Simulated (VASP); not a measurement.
# InAs in VASP: notebook, part 2 of 2

VASP 6.6.1. Earlier steps stand in the parts before.

## (4) Single point, PBE+D3(BJ)

Contents of INCAR:

```
SYSTEM = InAs
PREC     = Accurate       ! precision mode
ENCUT    = 400            ! plane-wave cutoff, eV
EDIFF    = 1E-6           ! SCF threshold, eV
ISMEAR   = 0              ! smearing method
SIGMA    = 0.01           ! smearing width, eV
LREAL    = .FALSE.        ! projectors in reciprocal space
LASPH    = .TRUE.         ! aspherical terms in the spheres
NELM     = 120            ! most SCF steps
ALGO     = Normal         ! electronic algorithm
ISIF     = 2              ! what is computed and relaxed
LWAVE    = .FALSE.        ! write WAVECAR
LCHARG   = .FALSE.        ! write CHGCAR
LDIPOL   = .TRUE.       
IDIPOL   = 3            
DIPOL    = 0.5 0.5 0.500
GGA      = PE             ! functional
IVDW     = 12             ! dispersion correction
NBANDS   = 16             ! bands
GGA_COMPAT= .FALSE.      
NELMDL   = -8
```

Contents of KPOINTS:

```
Automatic mesh
0
G
  9 9 1
  0 0 0
```

Contents of POSCAR:

```
InAs
1.0
    4.3420000000      0.0000000000      0.0000000000
   -2.1710000000      3.7602823032      0.0000000000
    0.0000000000      0.0000000000     28.0000000000
In As
1 1
Direct
    0.3333333333      0.6666666667      0.5179285714
    0.6666666667      0.3333333333      0.4820714286
```

Potentials or basis: VASP PAW PBE potentials, release 64 (In_d, As).

The run is started by

```
> cat potpaw_PBE.64/In_d/POTCAR potpaw_PBE.64/As/POTCAR > POTCAR
> mpirun -np 1 vasp_std > vasp.out
```

OUTCAR:

```text
SYSTEM = InAs
   PREC = Accurate
   ENCUT = 400
   EDIFF = 1E-6
   ISMEAR = 0
   LREAL = .FALSE.
   LASPH = .TRUE.
   NELM = 120
   ISIF = 2
   GGA = PE
   IVDW = 12
   NELMDL = -8
 IVDW          = 12

 ion  position               nearest neighbor table
   1  0.333  0.667  0.518-   2 2.70   2 2.70   2 2.70
   2  0.667  0.333  0.482-   1 2.70   1 2.70   1 2.70

  LATTYP: Found a hexagonal cell.
 ALAT       =     4.3420000000
 C/A-ratio  =     6.4486411792

  Lattice vectors:

 A1 = (   4.3420000000,   0.0000000000,   0.0000000000)
 A2 = (  -2.1710000000,   3.7602823032,   0.0000000000)
 A3 = (   0.0000000000,   0.0000000000,  28.0000000000)

Analysis of symmetry for initial positions (statically):
=====================================================================
 Subroutine PRICEL returns:
 Original cell was already a primitive cell.

 Routine SETGRP: Setting up the symmetry group for a
 hexagonal supercell.

 Subroutine GETGRP returns: Found  6 space group operations
 (whereof  6 operations were pure point group operations)
 out of a pool of 24 trial point group operations.

The static configuration has the point symmetry C_3v.

Analysis of symmetry for dynamics (positions and initial velocities):
=====================================================================
 Subroutine PRICEL returns:
 Original cell was already a primitive cell.

 Routine SETGRP: Setting up the symmetry group for a
 hexagonal supercell.

 Subroutine GETGRP returns: Found  6 space group operations
 (whereof  6 operations were pure point group operations)
 out of a pool of 24 trial point group operations.

The dynamic configuration has the point symmetry C_3v.

 Subroutine INISYM returns: Found  6 space group operations
 (whereof  6 operations are pure point group operations),
 and found     1 'primitive' translations

----------------------------------------------------------------------------------------

                                     Primitive cell

  volume of cell :     457.1601

  direct lattice vectors                    reciprocal lattice vectors
     4.342000000  0.000000000  0.000000000     0.230308614  0.132968740  0.000000000
    -2.171000000  3.760282303  0.000000000     0.000000000  0.265937480  0.000000000
     0.000000000  0.000000000 28.000000000     0.000000000  0.000000000  0.035714286

  length of vectors
     4.342000000  4.342000000 28.000000000     0.265937480  0.265937480  0.035714286

  position of ions in fractional coordinates (direct lattice)
     0.333333333  0.666666667  0.517928571
     0.666666667  0.333333333  0.482071429

  ion indices of the primitive-cell ions
   primitive index   ion index
                 1           1
                 2           2

----------------------------------------------------------------------------------------

 KPOINTS: Automatic mesh

Automatic generation of k-mesh.
 Grid dimensions read from file:
 generate k-points for:    9    9    1

 Generating k-lattice:

[... 22 lines left out ...]
  0.444444 -0.000000  0.000000      6.000000
  0.111111  0.111111  0.000000      6.000000
  0.222222  0.111111  0.000000     12.000000
  0.333333  0.111111  0.000000     12.000000
  0.444444  0.111111  0.000000      6.000000
  0.222222  0.222222  0.000000      6.000000
  0.333333  0.222222  0.000000     12.000000
  0.333333  0.333333  0.000000      2.000000
   k-points           NKPTS =     12   k-points in BZ     NKDIM =     12   number of bands    NBANDS=     16
   number of dos      NEDOS =    301   number of ions     NIONS =      2
   total plane-waves  NPLWV = 150528
   dimension x,y,z NGX =    28 NGY =   28 NGZ =  192
   dimension x,y,z NGXF=    56 NGYF=   56 NGZF=  384
   ions per type =               1   1
   NGX,Y,Z   is equivalent  to a cutoff of  10.72, 10.72, 11.40 a.u.
   NGXF,Y,Z  is equivalent  to a cutoff of  21.44, 21.44, 22.80 a.u.
 SYSTEM =  InAs
   PREC   = accura    normal or accurate (medium, high low for compatibility)
   ISTART =      0    job   : 0-new  1-cont  2-samecut
   ICHARG =      2    charge: 1-file 2-atom 10-const
   ISPIN  =      1    spin polarized calculation?
   LNONCOLLINEAR =      F non collinear calculations
   LSORBIT =      F    spin-orbit coupling
   LASPH  =      T    aspherical Exc in radial PAW
   ENCUT  =  400.0 eV  29.40 Ry    5.42 a.u.   7.08  7.08 45.66*2*pi/ulx,y,z
   NELM   =    120;   NELMIN=  2; NELMDL= -8     # of ELM steps
   EDIFF  = 0.1E-05   stopping-criterion for ELM
   LREAL  =      F    real-space projection
   EDIFFG = 0.1E-04   stopping-criterion for IOM
   NSW    =      0    number of steps for IOM
   IBRION =     -1    ionic relax: 0-MD 1-quasi-New 2-CG
   NFREE  =      0    steps in history (QN), initial steepest desc. (CG)
   ISIF   =      2    stress and relaxation
   ISYM   =      2    0-nonsym 1-usesym 2-fastsym
   POTIM  = 0.5000    time-step for ionic-motion
   TEBEG  =    0.0;   TEEND  =   0.0 temperature during run
   PSTRESS=    0.0 pullay stress
   NELECT =      18.0000    total number of electrons
   NUPDOWN=      -1.0000    fix difference up-down
   EMIN   =  10.00;   EMAX   =-10.00  energy-range for DOS
   EFERMI =   0.00;   METHOD = LEGACY
   ISMEAR =     0;   SIGMA  =   0.01  broadening in eV -4-tet -1-fermi 0-gaus
   EFERMI_NEDOS =   21; number of points for ismear=-14 and -15
   IALGO  =     38    algorithm
   IMIX   =      4    mixing-type and parameters
     AMIX     =   0.40;   BMIX     =  1.00
     AMIX_MAG =   1.60;   BMIX_MAG =  1.00
  volume/ion in A,a.u.               =     228.58      1542.53
  Fermi-wavevector in a.u.,A,eV,Ry     =   0.556941  1.052467  4.220307  0.310184
  Thomas-Fermi vector in A             =   1.591324
   LORBIT       =      0    0 simple, 1 ext, 2 COOP (PROOUT), +10 PAW based schemes
   GGA     = PE    functional components
   LHFCALC =     F    Hartree Fock is set to
   AEXX    =    0.0000 exact exchange contribution
   IVDW    =    12    specifies the selected vdW correction
   LEPSILON=     F    determine dielectric tensor
   LRPA    =     F    only Hartree local field effects (RPA)
 non-spin polarized calculation
 Gauss-broadening in eV      SIGMA  =   0.01
  energy-cutoff  :      400.00
  volume of cell :      457.16
 maximum number of plane-waves:      8361
   NGX = 15   NGY = 15   NGZ = 91

 dipolmoment           0.000000      0.000000      0.000007 electrons x Angstroem

 number of electron      17.9999992 magnetization

 dipolmoment           0.000000      0.000000     -0.121323 electrons x Angstroem

 Free energy of the ion-electron system (eV)
  ---------------------------------------------------
  ext. energy  EPLUGINS =         0.00000000
  ---------------------------------------------------
  free energy    TOTEN  =        -6.74672453 eV

  energy without entropy =       -6.74672453  energy(sigma->0) =       -6.74672453

 E-fermi :  -3.2314     XC(G=0):  -1.6189

 val. band max:       -3.3397627446   @ k =   0.0000   0.0000   0.0000
 cond. band min:      -2.5148520993   @ k =   0.3333   0.3333   0.0000
 fundamental gap:      0.8249106453
 Fermi energy:        -3.2314041341

 k-point     1 :       0.0000    0.0000    0.0000
  band No.  band energies     occupation
      1     -17.5989      2.00000
      2     -17.5301      2.00000
      3     -17.5301      2.00000
      4     -17.4172      2.00000
      5     -17.4172      2.00000
      6     -13.8004      2.00000
[... 205 lines left out ...]
      3     -17.5394      2.00000
      4     -17.4260      2.00000
      5     -17.3858      2.00000
      6     -12.6595      2.00000
[... 8 lines left out ...]
     15       3.4980      0.00000
     16       3.7623      0.00000

------------------------ aborting loop because EDIFF is reached ----------------------------------------

 vacuum level on the upper side and lower side of the slab       (xc-potential included)        -0.665         0.652

 Edisp (eV)   -0.26305

 E8    (eV) :    -0.1297

  FORCE on cell =-STRESS in cart. coord.  units (eV):
  Direction    XX          YY          ZZ          XY          YZ          ZX
  --------------------------------------------------------------------------------------
  -------------------------------------------------------------------------------------
  Total      -1.14131    -1.14131    -1.10730     0.00000     0.00000     0.00000
  in kB      -3.99988    -3.99988    -3.88068     0.00000     0.00000     0.00000
  external pressure =       -3.96 kB  Pullay stress =        0.00 kB

 VOLUME and BASIS-vectors are now :
 -----------------------------------------------------------------------------
  energy-cutoff  :      400.00
  volume of cell :      457.16
      direct lattice vectors                 reciprocal lattice vectors
     4.342000000  0.000000000  0.000000000     0.230308614  0.132968740  0.000000000
    -2.171000000  3.760282303  0.000000000     0.000000000  0.265937480  0.000000000
     0.000000000  0.000000000 28.000000000     0.000000000  0.000000000  0.035714286

 POSITION                                       TOTAL-FORCE (eV/Angst)
 -----------------------------------------------------------------------------------
     -0.00000      2.50685     14.50200         0.000000     -0.000000     -1.084941
      2.17100      1.25343     13.49800        -0.000000      0.000000      1.084941
 -----------------------------------------------------------------------------------
    total drift:                               -0.000000      0.000000     -0.000529

  FREE ENERGIE OF THE ION-ELECTRON SYSTEM (eV)
  ---------------------------------------------------
  free  energy   TOTEN  =        -7.0097751149 eV

  energy  without entropy=       -7.0097751149  energy(sigma->0) =       -7.00977511

 vacuum level on the upper side and lower side of the slab         0.371         1.719
```

Run time: 65 s. Hardware: 1 thread of Intel Xeon 6975P-C (Granite Rapids), shared host; peak memory 0.41 GiB.

Results:

```
Free energy                : -7.0098 eV
Largest force              : 1.085 eV/Å
Band gap on the k mesh     : 0.82 eV (least direct gap 0.91 eV)
Dispersion energy per atom : -0.132 eV
```

Forces in eV/Å, atoms in the order of the input:
```
In   0.000  0.000 -1.085
As   0.000  0.000  1.085
```

Caveat: spin-orbit coupling is left out, which moves the levels of the heavy elements.

## (5) Single point, PBE+D3(BJ)

This run uses another cell than the first one.

Contents of INCAR:

```
SYSTEM = InAs
PREC = Accurate
ENCUT = 400
EDIFF = 1E-6
ISMEAR = 0
SIGMA = 0.01
LREAL = .False.
LASPH = .True.
NELM = 120
ALGO = Normal
ISIF = 2
LWAVE = .False.
LCHARG = .True.
LDIPOL = .True.
IDIPOL = 3
DIPOL = 0.5 0.5 0.500
GGA = PE
IVDW = 12
LELF = .True.
LVHAR = .True.
LVACPOTAV = .True.
NBANDS = 16
GGA_COMPAT = .False.
NELMDL = -8
```

Contents of KPOINTS:

```
Automatic mesh
0
Gamma
  9 9 1
  0 0 0
```

Contents of POSCAR:

```
InAs
1.0
    4.3970000000      0.0000000000      0.0000000000
   -2.1985000000      3.8079137004      0.0000000000
    0.0000000000      0.0000000000     28.0000000000
In As
1 1
Direct
    0.3333333333      0.6666666667      0.5051250000
    0.6666666667      0.3333333333      0.4948750000
```

Potentials or basis: VASP PAW PBE potentials, release 64 (In_d, As).

The run is started by

```
> cat potpaw_PBE.64/In_d/POTCAR potpaw_PBE.64/As/POTCAR > POTCAR
> mpirun -np 1 vasp_std > vasp.out
```

OUTCAR:

```text
SYSTEM = InAs
   PREC = Accurate
   ENCUT = 400
   EDIFF = 1E-6
   ISMEAR = 0
   LREAL = .False.
   LASPH = .True.
   NELM = 120
   ISIF = 2
   GGA = PE
   IVDW = 12
   NELMDL = -8
 IVDW          = 12

 ion  position               nearest neighbor table
   1  0.333  0.667  0.505-   2 2.55   2 2.55   2 2.55
   2  0.667  0.333  0.495-   1 2.55   1 2.55   1 2.55

  LATTYP: Found a hexagonal cell.
 ALAT       =     4.3970000000
 C/A-ratio  =     6.3679781669

  Lattice vectors:

 A1 = (   4.3970000000,   0.0000000000,   0.0000000000)
 A2 = (  -2.1985000000,   3.8079137004,   0.0000000000)
 A3 = (   0.0000000000,   0.0000000000,  28.0000000000)

Analysis of symmetry for initial positions (statically):
=====================================================================
 Subroutine PRICEL returns:
 Original cell was already a primitive cell.

 Routine SETGRP: Setting up the symmetry group for a
 hexagonal supercell.

 Subroutine GETGRP returns: Found  6 space group operations
 (whereof  6 operations were pure point group operations)
 out of a pool of 24 trial point group operations.

The static configuration has the point symmetry C_3v.
[... 154 lines left out ...]

 val. band max:       -4.0589478891   @ k =   0.3333   0.2222   0.0000
 cond. band min:      -3.9018534224   @ k =   0.3333   0.3333   0.0000
 fundamental gap:      0.1570944668
 Fermi energy:        -3.9018534224

 k-point     1 :       0.0000    0.0000    0.0000
  band No.  band energies     occupation
      1     -18.4067      2.00000
      2     -18.2765      2.00000
      3     -18.2765      2.00000
      4     -18.1909      2.00000
      5     -18.1909      2.00000
      6     -14.5694      2.00000
[... 205 lines left out ...]
      3     -18.2270      2.00000
      4     -18.2053      2.00000
      5     -18.1871      2.00000
      6     -13.3927      2.00000
[... 8 lines left out ...]
     15       3.2123      0.00000
     16       3.6048      0.00000

------------------------ aborting loop because EDIFF is reached ----------------------------------------

 Edisp (eV)   -0.25934

 E8    (eV) :    -0.1277

  FORCE on cell =-STRESS in cart. coord.  units (eV):
  Direction    XX          YY          ZZ          XY          YZ          ZX
  --------------------------------------------------------------------------------------
  -------------------------------------------------------------------------------------
  Total       0.18496     0.18496     0.06466     0.00000     0.00000     0.00000
  in kB       0.63212     0.63212     0.22096     0.00000     0.00000     0.00000
  external pressure =        0.50 kB  Pullay stress =        0.00 kB

 VOLUME and BASIS-vectors are now :
 -----------------------------------------------------------------------------
  energy-cutoff  :      400.00
  volume of cell :      468.82
      direct lattice vectors                 reciprocal lattice vectors
     4.397000000  0.000000000  0.000000000     0.227427792  0.131305497  0.000000000
    -2.198500000  3.807913700  0.000000000     0.000000000  0.262610993  0.000000000
     0.000000000  0.000000000 28.000000000     0.000000000  0.000000000  0.035714286

 POSITION                                       TOTAL-FORCE (eV/Angst)
 -----------------------------------------------------------------------------------
     -0.00000      2.53861     14.14350        -0.000000      0.000000      0.297784
      2.19850      1.26930     13.85650         0.000000     -0.000000     -0.297784
 -----------------------------------------------------------------------------------
    total drift:                                0.000000     -0.000000     -0.000244

  FREE ENERGIE OF THE ION-ELECTRON SYSTEM (eV)
  ---------------------------------------------------
  free  energy   TOTEN  =        -7.0894549325 eV

  energy  without entropy=       -7.0893156265  energy(sigma->0) =       -7.08938528

 vacuum level on the upper side and lower side of the slab         0.888         1.307
```

It took 80 s on 1 thread of Intel Xeon 6975P-C (Granite Rapids), shared host; peak memory 0.46 GiB.

Results:

```yaml
Free_energy: -7.0895 eV
Largest_force: 0.298 eV/Å
Band_gap_on_the_k_mesh: zero (bands 9 and 10 overlap by 0.19 eV)
Dispersion_energy_per_atom: -0.130 eV
```

Forces on the atoms (eV/Å):
```
In   0.000  0.000  0.298
As   0.000  0.000 -0.298
```

Caveat: spin-orbit coupling is left out, which moves the levels of the heavy elements.

## (6) Single point, PBE+D3(BJ)

This run uses another cell than the first one.

Contents of INCAR:

```
PREC = Accurate
ENCUT = 400
EDIFF = 1E-6
ISMEAR = 0
SIGMA = 0.01
LREAL = False
LASPH = True
NELM = 120
ALGO = Normal
ISIF = 2
LWAVE = False
LCHARG = False
LDIPOL = True
IDIPOL = 3
DIPOL = 0.5 0.5 0.500
GGA = PE
IVDW = 12
NBANDS = 16
GGA_COMPAT = False
NELMDL = -8
```

Contents of KPOINTS:

```
regular mesh
0
Gamma
  9 9 1
```

Contents of POSCAR:

```
InAs
1.0
    4.3970000000      0.0000000000      0.0000000000
   -2.1985000000      3.8079137004      0.0000000000
    0.0000000000      0.0000000000     28.0000000000
In As
1 1
Direct
    0.3333333333      0.6666666667      0.5102500000
    0.6666666667      0.3333333333      0.4897500000
```

Potentials or basis: VASP PAW PBE potentials, release 64 (In_d, As).

The run is started by

```
> cat potpaw_PBE.64/In_d/POTCAR potpaw_PBE.64/As/POTCAR > POTCAR
> mpirun -np 1 vasp_std > vasp.out
```

Wall time 82 s (1 thread of Intel Xeon 6975P-C (Granite Rapids), shared host); peak memory 0.44 GiB.

It converged, with:

| Property | Result |
| --- | --- |
| Free energy | -7.1677 eV |
| Largest force | 0.126 eV/Å |
| Band gap on the k mesh | 0.46 eV (least direct gap 0.65 eV) |
| Dispersion energy per atom | -0.129 eV |

Forces in eV/Å, atoms in the order of the input:
```
In   0.000  0.000  0.126
As   0.000  0.000 -0.126
```

Levels at points of the mesh, in eV from the valence-band top:
```
           k point  band 5  band 6  band 7  band 8  band 9  band 10  band 11  band 12  band 13  band 14
(0.00, 0.00, 0.00)  -13.99  -10.39   -2.13   -0.19   -0.19     0.46     3.36     4.72     4.80     4.80
```

Caveat: spin-orbit coupling is left out, which moves the levels of the heavy elements.

## (7) Overview

| cell | gap on the mesh (eV) | largest force (eV/Å) |
| --- | --- | --- |
| a = 4.342, b = 4.342, c = 28.000 Å, angles 90.0, 90.0, 120.0°, 2 atoms, atomic positions A | 0.29 | 0.38 |
| a = 4.342, b = 4.342, c = 28.000 Å, angles 90.0, 90.0, 120.0°, 2 atoms, atomic positions B | 0.87 | 0.13 |
| a = 4.342, b = 4.342, c = 28.000 Å, angles 90.0, 90.0, 120.0°, 2 atoms, atomic positions C | 0.82 | 1.08 |
| a = 4.397, b = 4.397, c = 28.000 Å, angles 90.0, 90.0, 120.0°, 2 atoms, atomic positions D | none | 0.30 |
| a = 4.397, b = 4.397, c = 28.000 Å, angles 90.0, 90.0, 120.0°, 2 atoms, atomic positions E | 0.46 | 0.13 |

Alike in all rows: task single point; level PBE+D3(BJ); potentials or basis VASP PAW PBE potentials, release 64 (In_d, As); no spin polarisation; k mesh 9 × 9 × 1; cutoff (eV) 400; smearing gaussian 0.01 eV.

Caveats: spin-orbit coupling is left out, which moves the levels of the heavy elements.

Total energies depend on the potentials used, so only differences within one code and one set of settings carry meaning.
